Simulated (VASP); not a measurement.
## NiMoIrPdW: relaxation of cell and atoms with PBE

NiMoIrPdW:

```
CELL_PARAMETERS angstrom
4.12243 0.00000 0.00000
-2.06122 3.57013 0.00000
0.00000 0.00000 5.38351
ATOMIC_POSITIONS crystal
Ni 0.00000 0.00000 0.01890
Mo 0.66667 0.33333 0.46658
Pd 0.33333 0.66667 0.74574
Ir 0.33333 0.66667 0.25544
W 0.66667 0.33333 0.99780
```

The cell was generated, and may not be a known phase.

```
Program                : VASP 6.6.1
Task                   : relaxation of cell and atoms
Functional             : PBE
Potentials or basis    : VASP PAW PBE potentials, release 64 (Ni, Mo_sv, Pd, Ir, W_sv)
Cutoff                 : 600 eV
k mesh                 : 6 × 6 × 4
Occupations            : gaussian, width 0.1 eV
Spin                   : collinear spin, ferromagnetic start
Starting moments       : [2.0, 0.0, 0.0, 0.0, 0.0] μB
Dipole correction      : no
Further INCAR settings : ALGO = Normal; EDIFF = 1e-07; IBRION = 2; EDIFFG = -0.04; NSW = 90; ISIF = 3
```

```json
{"Relaxed volume": "16.17 Å³/atom", "Relaxed cell": "a = 4.148 Å, b = 4.148 Å, c = 5.425 Å, α = 90.00°, β = 90.00°, γ = 120.00°", "Space group after relaxing (to 0.1 Å)": "P3m1 (No. 156)", "Energy gained by relaxing": "5.2 meV/atom", "Ionic steps": "8", "Pressure after relaxing": "-0.2 GPa", "Largest force after relaxing": "0.031 eV/Å", "Net moment": "0.00 μB per cell", "Valence electrons inside the program's atomic spheres": "Ni 9.44; Mo 12.37; Pd 9.58; Ir 8.41; W 12.07"}
```

Forces in eV/Å, atoms in the order of the input:
```
Ni   0.000  0.000  0.010
Mo   0.000  0.000 -0.031
Pd   0.000  0.000  0.012
Ir   0.000  0.000  0.027
W    0.000  0.000 -0.018
```

Stress tensor (GPa, compression positive):
```
-0.18  0.00  0.00
 0.00 -0.18  0.00
 0.00  0.00 -0.32
```

The path:
```csv
step,energy change (eV),largest force (eV/Å),pressure (GPa),volume (Å³)
1,0.0000,0.3378,3.53,79.23
2,0.0354,0.5249,-6.80,83.30
3,-0.0182,0.4068,-0.55,80.70
4,-0.0248,0.0782,0.08,80.74
5,-0.0249,0.0741,0.00,80.73
6,-0.0260,0.0549,0.10,80.74
7,-0.0260,0.0498,0.11,80.74
8,-0.0261,0.0311,-0.22,80.85
```

Final structure:
```yaml
crystal:
  lattice:
    - [4.14847, 0.00000, 0.00000]
    - [-2.07424, 3.59268, 0.00000]
    - [0.00000, 0.00000, 5.42478]
  atoms:
    - { symbol: Ni, position: [0.00000, 0.00000, 0.01769] }
    - { symbol: Mo, position: [0.66667, 0.33333, 0.46111] }
    - { symbol: Pd, position: [0.33333, 0.66667, 0.74641] }
    - { symbol: Ir, position: [0.33333, 0.66667, 0.25799] }
    - { symbol: W, position: [0.66667, 0.33333, 0.00125] }
```

Levels at points of the mesh, in eV from the Fermi level:
Spin up:
| k point | band 25 | band 26 | band 27 | band 28 | band 29 | band 30 | band 31 | band 32 |
| --- | --- | --- | --- | --- | --- | --- | --- | --- |
| (0.00, 0.00, 0.00) | -1.64 | -1.38 | -1.38 | -0.72 | 0.83 | 0.83 | 2.03 | 2.03 |
| (0.50, 0.00, 0.00) | -1.51 | -1.26 | -0.19 | 0.00 | 0.32 | 0.88 | 1.57 | 1.64 |
| (0.00, 0.00, 0.50) | -1.36 | -0.46 | -0.46 | -0.35 | 0.49 | 0.75 | 0.75 | 1.52 |
| (0.50, 0.00, 0.50) | -1.81 | -1.37 | -0.96 | -0.72 | -0.01 | 0.66 | 0.81 | 1.25 |
Spin down:
```
           k point  band 24  band 25  band 26  band 27  band 28  band 29  band 30  band 31  band 32  band 33
(0.00, 0.00, 0.00)    -1.64    -1.64    -1.38    -1.38    -0.72     0.83     0.83     2.03     2.03     2.40
(0.50, 0.00, 0.00)    -1.61    -1.51    -1.26    -0.19     0.00     0.32     0.88     1.57     1.64     2.12
(0.00, 0.00, 0.50)    -1.37    -1.36    -0.46    -0.46    -0.35     0.49     0.75     0.75     1.52     1.52
(0.50, 0.00, 0.50)    -1.97    -1.81    -1.37    -0.96    -0.72    -0.01     0.66     0.81     1.25     1.45
```

Wall time 24 min on 1 thread of Intel Xeon 8259CL, on a shared host, peak memory 0.41 GiB.

Caveat: the moments typed at the start vanished in this run; spin-orbit coupling is left out, which moves the levels of the heavy elements.
